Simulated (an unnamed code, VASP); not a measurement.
# LaSi3Rh: VASP beside the unnamed code

```
CELL_PARAMETERS angstrom
-2.13487 2.13487 4.93463
2.13487 -2.13487 4.93463
2.13487 2.13487 -4.93463
ATOMIC_POSITIONS crystal
La 0.99950 0.99950 0.00000
Si 0.41193 0.41193 0.00000
Si 0.26202 0.76202 0.50000
Si 0.76202 0.26202 0.50000
Rh 0.65453 0.65453 0.00000
```

Alike in both runs: task single point; functional LDA; k mesh 6 × 6 × 6; occupations gaussian, width 0.1 eV; no spin polarisation.

|  | VASP | unnamed code |
| --- | --- | --- |
| version | VASP 6.6.1 | unnamed code |
| potentials or method | VASP PAW LDA potentials, release 64 (La, Si, Rh_pv) | scalar-relativistic, plane waves, PAW |
| plane-wave cutoff (eV) | 520 | 420 |
| valence electrons in the cell | 38 | 40 |

VASP gave:

| Quantity | Value |
| --- | --- |
| gap on the k mesh at the Fermi level (eV) | none |
| pressure (GPa) | -5.1 |
| traceless stress, the component that is largest in VASP (GPa) | -0.35 |
| rms of the force components (eV/Å) | 0.088 |

Q: Which values does the unnamed code return?

A: gap on the k mesh at the Fermi level (eV): none; pressure (GPa): -5.2; traceless stress, the component that is largest in VASP (GPa): -0.36; rms of the force components (eV/Å): 0.098.

LDA's correlation is that of Perdew and Zunger in VASP and of Perdew and Wang (1992) in the unnamed code. Atom by atom the forces differ by 0.012 eV/Å (rms over components). A gap of «none» marks a metal or a gap that the smearing closes. VASP's potentials hold 38 valence electrons a cell and the unnamed code's 40, so a difference there can come from the potentials and not from the codes.

Spin-orbit coupling is off throughout.

Time and hardware:

- unnamed code: 2.4 s of wall time on 2 threads of an Intel Xeon Platinum 8559C (Emerald Rapids), started by `dft run input.yaml --threads 2 --pin off --max-ram 5120MiB --backend cpu --events-out ev --progress --plain --runs-dir out`.

Each time is that of a single run on a shared host, so it is rough. A run may also have computed things that aren't shown. The unnamed code was a development build.
